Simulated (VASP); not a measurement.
Here is a VASP 6.6.1 calculation.

Contents of INCAR:

```
PREC = Accurate
ENCUT = 520
EDIFF = 1E-6
ISMEAR = -1
SIGMA = 0.05
LREAL = F
LASPH = T
NELM = 80
ALGO = Normal
ISIF = 2
LWAVE = F
LCHARG = F
GGA = PS
NBANDS = 36
```

File KPOINTS:

```
regular mesh
0
Gamma
  10 10 2
```

POSCAR

```
SiC
1.0
    3.1154972861      0.0000000000      0.0000000000
   -1.5577486430      2.6980997952      0.0000000000
    0.0000000000      0.0000000000     15.2704665040
Si C
6 6
Direct
    0.6666666667      0.3333333333      0.4583000000
    0.3333333333      0.6666666667      0.9583000000
    0.6666666667      0.3333333333      0.7917000000
    0.3333333333      0.6666666667      0.2917000000
    0.0000000000      0.0000000000      0.6250000000
    0.0000000000      0.0000000000      0.1250000000
    0.6666666667      0.3333333333      0.3333000000
    0.3333333333      0.6666666667      0.8333000000
    0.6666666667      0.3333333333      0.6667000000
    0.3333333333      0.6666666667      0.1667000000
    0.0000000000      0.0000000000      0.5000000000
    0.0000000000      0.0000000000      0.0000000000
```

Potentials or basis: VASP PAW PBE potentials, release 64 (Si, C).

Launch:

```bash
$ cat potpaw_PBE.64/Si/POTCAR potpaw_PBE.64/C/POTCAR > POTCAR
$ mpirun -np 1 vasp_std > vasp.out
```

Task: Predict the pressure.

Result: -6.8 GPa.

Task: Estimate the band gap on the k mesh.

Result: 1.91 eV (least direct gap 3.01 eV).

Task: Estimate the largest force.

Result: 0.140 eV/Å.

Forces on the atoms (eV/Å):
```
Si   0.000  0.000  0.051
Si   0.000  0.000  0.051
Si   0.000  0.000  0.023
Si   0.000  0.000  0.023
Si   0.000  0.000  0.046
Si   0.000  0.000  0.046
C    0.000  0.000 -0.013
C    0.000  0.000 -0.013
C    0.000  0.000  0.032
C    0.000  0.000  0.032
C    0.000  0.000 -0.140
C    0.000  0.000 -0.140
```

Caveat: the cell stands under tension; the PAW data sets were made with another functional, which shifts forces and pressure a little. As with any semilocal functional, this PBEsol gap is likely too small.

The PBEsol single point behind this (12 atoms in its input) took 96 s (wall time) on one MPI rank of Intel Xeon Platinum 8488C (Sapphire Rapids). The host was shared with other jobs.
